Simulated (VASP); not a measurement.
# Cs in VASP: further runs

Cs is run at these levels: r2SCAN; tasks: single point.

Program: VASP 6.6.1. These are calculated values, not measurements. Logs are shortened: lines on timing, memory, paths and dates and some standing lists are left out, and cuts for length are marked.

### Step 1. The cell of the first run

The typed cell holds 1 atom: a = 3.079 Å, b = 3.079 Å, c = 3.078 Å, α = 103.33°, β = 103.33°, γ = 103.36°.

### Step 2. Single point, r2SCAN

POSCAR reads:

```
Cs
1.0
    1.9019897575     -2.4152409438      0.1629097229
    1.9019897575      2.4152409438      0.1629097229
   -1.3840415918      0.0000000000      2.7496351524
Cs
1
Direct
    0.0000000000      0.0000000000      0.5000000000
```

INCAR.step1 reads:

```
SYSTEM = Cs
ALGO = Normal
EDIFF = 1E-4
ENCUT = 520
GGA = PE
ISMEAR = -1
LASPH = .True.
LCHARG = .False.
LREAL = .False.
LWAVE = .True.
NBANDS = 10
NELM = 80
PREC = Accurate
SIGMA = 0.05
```

INCAR.step2 reads:

```
SYSTEM = Cs
ALGO = Normal
EDIFF = 1E-6
ENCUT = 520
ISIF = 2
ISMEAR = -1
ISTART = 1
LASPH = .True.
LCHARG = .False.
LMIXTAU = .True.
LREAL = .False.
LWAVE = .False.
METAGGA = R2SCAN
NBANDS = 10
NELM = 80
PREC = Accurate
SIGMA = 0.05
```

KPOINTS reads:

```
k-points
0
Gamma
  6 6 6
  0 0 0
```

Potentials or basis: VASP PAW PBE potentials, release 64 (Cs_sv).

The run is started by

```sh
> cat potpaw_PBE.64/Cs_sv/POTCAR > POTCAR
> cp INCAR.step1 INCAR
> mpirun -np 1 vasp_std > vasp.out
> cp INCAR.step2 INCAR
> mpirun -np 1 vasp_std > vasp.out
```

OUTCAR:

```text
SYSTEM = Cs
   EDIFF = 1E-6
   ENCUT = 520
   ISIF = 2
   ISMEAR = -1
   ISTART = 1
   LASPH = .True.
   LREAL = .False.
   METAGGA = R2SCAN
   NELM = 80
   PREC = Accurate

 ion  position               nearest neighbor table
   1  0.000  0.000  0.500-

  LATTYP: Found a base centered monoclinic cell.
 ALAT       =     3.8179076026
 B/A-ratio  =     1.2652170745
 C/A-ratio  =     0.8062850227
 COS(beta)  =    -0.3717412560

  Lattice vectors:

 A1 = (   1.9019897575,  -2.4152409438,   0.1629097229)
 A2 = (   1.9019897575,   2.4152409438,   0.1629097229)
 A3 = (  -1.3840415918,   0.0000000000,   2.7496351524)

Analysis of symmetry for initial positions (statically):
=====================================================================
 Subroutine PRICEL returns:
 Original cell was already a primitive cell.

 Routine SETGRP: Setting up the symmetry group for a
 base centered monoclinic supercell.

 Subroutine GETGRP returns: Found  4 space group operations
 (whereof  4 operations were pure point group operations)
 out of a pool of  4 trial point group operations.

The static configuration has the point symmetry C_2h.

Analysis of symmetry for dynamics (positions and initial velocities):
=====================================================================
 Subroutine PRICEL returns:
 Original cell was already a primitive cell.

 Routine SETGRP: Setting up the symmetry group for a
 base centered monoclinic supercell.

 Subroutine GETGRP returns: Found  4 space group operations
 (whereof  4 operations were pure point group operations)
 out of a pool of  4 trial point group operations.

The dynamic configuration has the point symmetry C_2h.

 Subroutine INISYM returns: Found  4 space group operations
 (whereof  4 operations are pure point group operations),
 and found     1 'primitive' translations

----------------------------------------------------------------------------------------

                                     Primitive cell

  volume of cell :      26.3515

  direct lattice vectors                    reciprocal lattice vectors
     1.901989757 -2.415240944  0.162909723     0.252017257 -0.207018683  0.126854054
     1.901989757  2.415240944  0.162909723     0.252017257  0.207018683  0.126854054
    -1.384041592  0.000000000  2.749635152    -0.029862916  0.000000000  0.348652977

  length of vectors
     3.078553789  3.078553789  3.078321718     0.349944830  0.349944830  0.349929553

  position of ions in fractional coordinates (direct lattice)
     0.000000000  0.000000000  0.500000000

  ion indices of the primitive-cell ions
   primitive index   ion index
                 1           1

----------------------------------------------------------------------------------------

 KPOINTS: k-points

Automatic generation of k-mesh.
 Grid dimensions read from file:
 generate k-points for:    6    6    6

 Generating k-lattice:

  Cartesian coordinates                     Fractional coordinates (reciprocal lattice)
     0.042002876 -0.034503114  0.021142342     0.166666667 -0.000000000  0.000000000
     0.042002876  0.034503114  0.021142342    -0.000000000  0.166666667  0.000000000
    -0.004977153  0.000000000  0.058108830     0.000000000  0.000000000  0.166666667

  Length of vectors
     0.058324138  0.058324138  0.058321592

  Shift w.r.t. Gamma in fractional coordinates (k-lattice)
     0.000000000  0.000000000  0.000000000

 Subroutine IBZKPT returns following result:
 ===========================================

 Found     68 irreducible k-points:

 Following reciprocal coordinates:
            Coordinates               Weight
  0.000000  0.000000  0.000000      1.000000
  0.166667 -0.000000  0.000000      4.000000
  0.333333 -0.000000  0.000000      4.000000
  0.500000 -0.000000  0.000000      2.000000
  0.166667  0.166667  0.000000      2.000000
  0.333333  0.166667  0.000000      4.000000
[... 16 lines left out ...]
 -0.333333  0.166667  0.166667      4.000000
 -0.166667  0.166667  0.166667      4.000000
 [... further k-points ...]
   k-points           NKPTS =     68   k-points in BZ     NKDIM =     68   number of bands    NBANDS=     10
   number of dos      NEDOS =    301   number of ions     NIONS =      1
   total plane-waves  NPLWV =  13824
   dimension x,y,z NGX =    24 NGY =   24 NGZ =   24
   dimension x,y,z NGXF=    48 NGYF=   48 NGZF=   48
   ions per type =               1
   NGX,Y,Z   is equivalent  to a cutoff of  12.96, 12.96, 12.96 a.u.
   NGXF,Y,Z  is equivalent  to a cutoff of  25.92, 25.92, 25.92 a.u.
 SYSTEM =  Cs
   PREC   = accura    normal or accurate (medium, high low for compatibility)
   ISTART =      1    job   : 0-new  1-cont  2-samecut
   ICHARG =      0    charge: 1-file 2-atom 10-const
   ISPIN  =      1    spin polarized calculation?
   LNONCOLLINEAR =      F non collinear calculations
   LSORBIT =      F    spin-orbit coupling
   LASPH  =      T    aspherical Exc in radial PAW
   ENCUT  =  520.0 eV  38.22 Ry    6.18 a.u.   5.72  5.72  5.72*2*pi/ulx,y,z
   NELM   =     80;   NELMIN=  2; NELMDL=  0     # of ELM steps
   EDIFF  = 0.1E-05   stopping-criterion for ELM
   LREAL  =      F    real-space projection
   EDIFFG = 0.1E-04   stopping-criterion for IOM
   NSW    =      0    number of steps for IOM
   IBRION =     -1    ionic relax: 0-MD 1-quasi-New 2-CG
   NFREE  =      0    steps in history (QN), initial steepest desc. (CG)
   ISIF   =      2    stress and relaxation
   ISYM   =      2    0-nonsym 1-usesym 2-fastsym
   POTIM  = 0.5000    time-step for ionic-motion
   TEBEG  =    0.0;   TEEND  =   0.0 temperature during run
   PSTRESS=    0.0 pullay stress
   NELECT =       9.0000    total number of electrons
   NUPDOWN=      -1.0000    fix difference up-down
   EMIN   =  10.00;   EMAX   =-10.00  energy-range for DOS
   EFERMI =   0.00;   METHOD = LEGACY
   ISMEAR =    -1;   SIGMA  =   0.05  broadening in eV -4-tet -1-fermi 0-gaus
   EFERMI_NEDOS =   21; number of points for ismear=-14 and -15
   IALGO  =     38    algorithm
   IMIX   =      4    mixing-type and parameters
     AMIX     =   0.40;   BMIX     =  1.00
     AMIX_MAG =   1.60;   BMIX_MAG =  1.00
  volume/ion in A,a.u.               =      26.35       177.83
  Fermi-wavevector in a.u.,A,eV,Ry     =   1.144337  2.162483 17.816925  1.309507
  Thomas-Fermi vector in A             =   2.281029
   LORBIT       =      0    0 simple, 1 ext, 2 COOP (PROOUT), +10 PAW based schemes
   METAGGA = R2SCAN    functional components
   LHFCALC =     F    Hartree Fock is set to
   AEXX    =    0.0000 exact exchange contribution
   IVDW    =     0    specifies the selected vdW correction
   LEPSILON=     F    determine dielectric tensor
   LRPA    =     F    only Hartree local field effects (RPA)
 non-spin polarized calculation
  energy-cutoff  :      520.00
  volume of cell :       26.35
 maximum number of plane-waves:       718
   NGX = 11   NGY = 11   NGZ = 11

 number of electron       9.0000000 magnetization

 Free energy of the ion-electron system (eV)
  ---------------------------------------------------
  ext. energy  EPLUGINS =         0.00000000
  ---------------------------------------------------
  free energy    TOTEN  =       -22.87315285 eV

  energy without entropy =      -22.87164476  energy(sigma->0) =      -22.87239880

 E-fermi :   7.8665     XC(G=0): -11.4657

 val. band max:        7.8100028486   @ k =   0.3333   0.3333   0.3333
 cond. band min:       8.2582179105   @ k =  -0.1667  -0.1667   0.3333
 fundamental gap:      0.4482150619
 Fermi energy:         7.8664643623

 k-point     1 :       0.0000    0.0000    0.0000
  band No.  band energies     occupation
      1     -18.9391      2.00000
      2      -1.9242      2.00000
      3      -0.7566      2.00000
      4      -0.7566      2.00000
      5       8.4948      0.00001
      6       9.3940      0.00000
      7       9.3965      0.00000
      8      15.5690      0.00000
      9      16.7111      0.00000
     10      16.7194      0.00000

 k-point     2 :       0.1667   -0.0000    0.0000
  band No.  band energies     occupation
      1     -18.6526      2.00000
      2      -3.2994      2.00000
      3      -1.4382      2.00000
      4      -0.7494      2.00000
      5       9.2343      0.00000
      6       9.4288      0.00000
      7      11.1547      0.00000
      8      14.6848      0.00000
      9      15.2981      0.00000
     10      16.6579      0.00000

 k-point     3 :       0.3333   -0.0000    0.0000
  band No.  band energies     occupation
      1     -17.9842      2.00000
      2      -6.0804      2.00000
      3      -1.6253      2.00000
      4      -0.7230      2.00000
      5       8.9093      0.00000
      6       9.0905      0.00000
      7      13.1453      0.00000
      8      15.5014      0.00000
      9      17.5204      0.00000
     10      18.3445      0.00000

 k-point     4 :       0.5000   -0.0000    0.0000
  band No.  band energies     occupation
      1     -17.5807      2.00000
      2      -7.3071      2.00000
      3      -1.6693      2.00000
      4      -0.7036      2.00000
      5       8.3904      0.00006
      6       8.7729      0.00000
      7      15.4670      0.00000
      8      17.1676      0.00000
      9      17.7519      0.00000
     10      18.3343      0.00000
[... 222 lines left out ...]
 k-point    22 :       0.5000    0.1667    0.1667
  band No.  band energies     occupation
      1     -17.1553      2.00000
      2      -6.5692      2.00000
      3      -2.9756      2.00000
      4      -2.5715      2.00000
      5       8.8810      0.00000
      6      10.7172      0.00000
      7      13.1687      0.00000
      8      13.3574      0.00000
      9      17.3139      0.00000
     10      21.7173      0.00000

 k-point    23 :      -0.3333    0.1667    0.1667
  band No.  band energies     occupation
      1     -17.6812      2.00000
      2      -4.9066      2.00000
      3      -2.6518      2.00000
      4      -2.2216      2.00000
      5       8.2598      0.00077
      6       9.9244      0.00000
      7      12.2756      0.00000
      8      12.8341      0.00000
      9      16.9698      0.00000
     10      17.8064      0.00000

 k-point    24 :      -0.1667    0.1667    0.1667
  band No.  band energies     occupation
      1     -18.2041      2.00000
      2      -3.2877      2.00000
      3      -2.4890      2.00000
      4      -2.1796      2.00000
      5      10.0257      0.00000
      6      10.6094      0.00000
      7      11.6288      0.00000
      8      12.6043      0.00000
      9      13.8387      0.00000
     10      17.3861      0.00000

 [... further k-points ...]
[... 5 lines left out ...]
  --------------------------------------------------------------------------------------
  -------------------------------------------------------------------------------------
  Total        5.2065400      5.2308467      5.1886637      0.0000000      0.0000000     -0.0374521
  in kB      316.5589048    318.0367599    315.4720264      0.0000000      0.0000000     -2.2770947
  external PRESSURE =     316.6892304 kB  Pullay stress =       0.0000000 kB

 VOLUME and BASIS-vectors are now :
 -----------------------------------------------------------------------------
  energy-cutoff  :      520.00
  volume of cell :       26.35
      direct lattice vectors                 reciprocal lattice vectors
     1.901989757 -2.415240944  0.162909723     0.252017257 -0.207018683  0.126854054
     1.901989757  2.415240944  0.162909723     0.252017257  0.207018683  0.126854054
    -1.384041592  0.000000000  2.749635152    -0.029862916  0.000000000  0.348652977

 POSITION                                       TOTAL-FORCE (eV/Angst)
 -----------------------------------------------------------------------------------
     -0.69202      0.00000      1.37482         0.000000      0.000000      0.000000
 -----------------------------------------------------------------------------------
    total drift:                                0.000000     -0.000000     -0.000000

  FREE ENERGIE OF THE ION-ELECTRON SYSTEM (eV)
  ---------------------------------------------------
  free  energy   TOTEN  =       -22.8731528474 eV

  energy  without entropy=      -22.8716447602  energy(sigma->0) =      -22.87239880
```

Wall time 46 s (1 thread of AMD EPYC 7R13 (Zen 3), shared host); peak memory 0.12 GiB.

What came out:

| Item | Value |
| --- | --- |
| Free energy | -22.8732 eV |
| Pressure | 31.7 GPa |
| Band gap on the k mesh | zero (an odd number of electrons rules out a gap without spin polarisation) |

Levels at points of the mesh, in eV from the Fermi level:
```tsv
k point	band 2	band 3	band 4	band 5	band 6	band 7
(0.00, 0.00, 0.00)	-9.79	-8.62	-8.62	0.63	1.53	1.53
(0.50, 0.00, 0.00)	-15.17	-9.54	-8.57	0.52	0.91	7.60
(0.50, 0.50, 0.00)	-14.93	-12.43	-8.54	-2.57	1.99	7.26
(0.00, 0.00, 0.50)	-15.17	-9.54	-8.57	0.53	0.91	7.60
(0.50, 0.00, 0.50)	-14.93	-12.44	-8.54	-2.57	1.99	7.26
(0.50, 0.50, 0.50)	-13.48	-13.48	-11.71	-2.40	-2.40	5.25
```

Caveat: the k points lie up to 0.37 Å⁻¹ apart, too coarse for converged energies and pressures of a metal; the PAW data sets were made with another functional, which shifts forces and pressure a little; spin-orbit coupling is left out, which moves the levels of the heavy elements.

### Step 3. Single point, r2SCAN

This run uses another cell than the first one, of 28.92 Å³/atom.

POSCAR reads:

```
Cs
1.0
    1.9695032277     -2.4582588589      0.2077691360
    1.9695032277      2.4582588589      0.2077691360
   -1.3760384692      0.0000000000      2.8410772716
Cs
1
Direct
    0.0000000000      0.0000000000      0.5000000000
```

INCAR.step1 reads:

```
SYSTEM = Cs
  PREC = Accurate
  ENCUT = 520
  ISMEAR = -1
  SIGMA = 0.05
  LREAL = .FALSE.
  LASPH = .TRUE.
  NELM = 60
  NBANDS = 10
  GGA = PE
  ALGO = Normal
  EDIFF = 1E-4
  LWAVE = .TRUE.
  LCHARG = .FALSE.
```

INCAR.step2 reads:

```
SYSTEM = Cs
  PREC = Accurate
  ENCUT = 520
  EDIFF = 1E-6
  ISMEAR = -1
  SIGMA = 0.05
  LREAL = .FALSE.
  LASPH = .TRUE.
  NELM = 60
  ALGO = Normal
  ISIF = 2
  LWAVE = .FALSE.
  LCHARG = .TRUE.
  METAGGA = R2SCAN
  LMIXTAU = .TRUE.
  LELF = .TRUE.
  LVHAR = .TRUE.
  NBANDS = 10
  ISTART = 1
```

KPOINTS reads:

```
regular mesh
0
G
  6 6 6
  0 0 0
```

Potentials or basis: VASP PAW PBE potentials, release 64 (Cs_sv).

The run is started by

```sh
> cat potpaw_PBE.64/Cs_sv/POTCAR > POTCAR
> cp INCAR.step1 INCAR
> mpirun -np 1 vasp_std > vasp.out
> cp INCAR.step2 INCAR
> mpirun -np 1 vasp_std > vasp.out
```

OUTCAR:

```text
SYSTEM = Cs
   PREC = Accurate
   ENCUT = 520
   EDIFF = 1E-6
   ISMEAR = -1
   LREAL = .FALSE.
   LASPH = .TRUE.
   NELM = 60
   ISIF = 2
   METAGGA = R2SCAN
   ISTART = 1

 ion  position               nearest neighbor table
   1  0.000  0.000  0.500-

  LATTYP: Found a base centered monoclinic cell.
 ALAT       =     3.9608640359
 B/A-ratio  =     1.2412740435
 C/A-ratio  =     0.7969904493
 COS(beta)  =    -0.3390758206

  Lattice vectors:

 A1 = (   1.9695032277,  -2.4582588589,   0.2077691360)
[... 483 lines left out ...]
      2      -4.0656      2.00000
      3      -3.3955      2.00000
      4      -3.1789      2.00000
      5       8.8471      0.00000
      6       9.8970      0.00000
      7      10.6540      0.00000
      8      11.6550      0.00000
      9      12.5011      0.00000
     10      16.1685      0.00000

 [... further k-points ...]
[... 5 lines left out ...]
  --------------------------------------------------------------------------------------
  -------------------------------------------------------------------------------------
  Total        3.8209735      3.8473009      3.8035191      0.0000000      0.0000000     -0.0342911
  in kB      211.7120616    213.1708100    210.7449539      0.0000000      0.0000000     -1.8999980
  external PRESSURE =     211.8759419 kB  Pullay stress =       0.0000000 kB

 VOLUME and BASIS-vectors are now :
 -----------------------------------------------------------------------------
  energy-cutoff  :      520.00
  volume of cell :       28.92
      direct lattice vectors                 reciprocal lattice vectors
     1.969503228 -2.458258859  0.207769136     0.241530319 -0.203395992  0.116982038
     1.969503228  2.458258859  0.207769136     0.241530319  0.203395992  0.116982038
    -1.376038469  0.000000000  2.841077272    -0.035326421  0.000000000  0.334869275

 POSITION                                       TOTAL-FORCE (eV/Angst)
 -----------------------------------------------------------------------------------
     -0.68802      0.00000      1.42054        -0.000000      0.000000      0.000000
 -----------------------------------------------------------------------------------
    total drift:                               -0.000000     -0.000000      0.000000

  FREE ENERGIE OF THE ION-ELECTRON SYSTEM (eV)
  ---------------------------------------------------
  free  energy   TOTEN  =       -23.2882585663 eV

  energy  without entropy=      -23.2870952948  energy(sigma->0) =      -23.28767693
```

Run time: 48 s. Hardware: 1 thread of AMD EPYC 7R13 (Zen 3), shared host; peak memory 0.12 GiB.

Results:

```yaml
Free_energy: -23.2883 eV
Pressure: 21.2 GPa
Band_gap_on_the_k_mesh: zero (an odd number of electrons rules out a gap without spin polarisation)
```

Stress tensor (GPa, compression positive):
```
21.17  0.00 -0.19
 0.00 21.32  0.00
-0.19  0.00 21.07
```

Caveat: the cell stands under pressure; the PAW data sets were made with another functional, which shifts forces and pressure a little; spin-orbit coupling is left out, which moves the levels of the heavy elements.

### Step 4. Single point, r2SCAN

This run uses another cell than the first one, of 33.45 Å³/atom.

POSCAR reads:

```
Cs
1.0
    2.0794768831     -2.5347864017      0.2759306423
    2.0794768831      2.5347864017      0.2759306423
   -1.3701815636      0.0000000000      2.9912830395
Cs
1
Direct
    0.0000000000      0.0000000000      0.5000000000
```

INCAR.step1 reads:

```
  PREC = Accurate
  ENCUT = 520
  ISMEAR = -1
  SIGMA = 0.05
  LREAL = False
  LASPH = True
  NELM = 80
  NBANDS = 10
  GGA = PE
  ALGO = Normal
  EDIFF = 1E-4
  LWAVE = True
  LCHARG = False
```

INCAR.step2 reads:

```
  PREC = Accurate
  ENCUT = 520
  EDIFF = 1E-6
  ISMEAR = -1
  SIGMA = 0.05
  LREAL = False
  LASPH = True
  NELM = 80
  ALGO = Normal
  ISIF = 2
  LWAVE = False
  LCHARG = False
  METAGGA = R2SCAN
  LMIXTAU = True
  NBANDS = 10
  ISTART = 1
```

KPOINTS reads:

```
regular mesh
0
Gamma
  6 6 6
```

The run is started by

```sh
> cat potpaw_PBE.64/Cs_sv/POTCAR > POTCAR
> cp INCAR.step1 INCAR
> mpirun -np 1 vasp_std > vasp.out
> cp INCAR.step2 INCAR
> mpirun -np 1 vasp_std > vasp.out
```

Run time: 54 s. Hardware: 1 thread of AMD EPYC 7R13 (Zen 3), shared host; peak memory 0.12 GiB.

The run converged. Its results:

* Free energy: -23.7193 eV
* Pressure: 10.7 GPa
* Band gap on the k mesh: zero (an odd number of electrons rules out a gap without spin polarisation)

Stress tensor (GPa, compression positive):
```
10.74  0.00 -0.06
 0.00 10.79  0.00
-0.06  0.00 10.71
```

Levels at points of the mesh, in eV from the Fermi level:
```tsv
k point	band 2	band 3	band 4	band 5	band 6	band 7
(0.00, 0.00, 0.00)	-10.29	-9.58	-9.58	-0.72	1.21	1.21
(0.50, 0.00, 0.00)	-13.89	-9.87	-9.36	0.72	1.34	4.86
(0.50, 0.50, 0.00)	-13.64	-12.36	-9.28	-2.04	2.22	6.08
(0.00, 0.00, 0.50)	-13.89	-9.87	-9.36	0.73	1.34	4.86
(0.50, 0.00, 0.50)	-13.64	-12.36	-9.28	-2.04	2.22	6.08
(0.50, 0.50, 0.50)	-12.78	-12.78	-11.58	-1.34	-1.34	3.11
```

Caveat: the cell stands under pressure; the PAW data sets were made with another functional, which shifts forces and pressure a little; spin-orbit coupling is left out, which moves the levels of the heavy elements.

(Part 1 of 2 ends here.)

The gap in the log of VASP goes by the Fermi energy; the results here count the filled bands.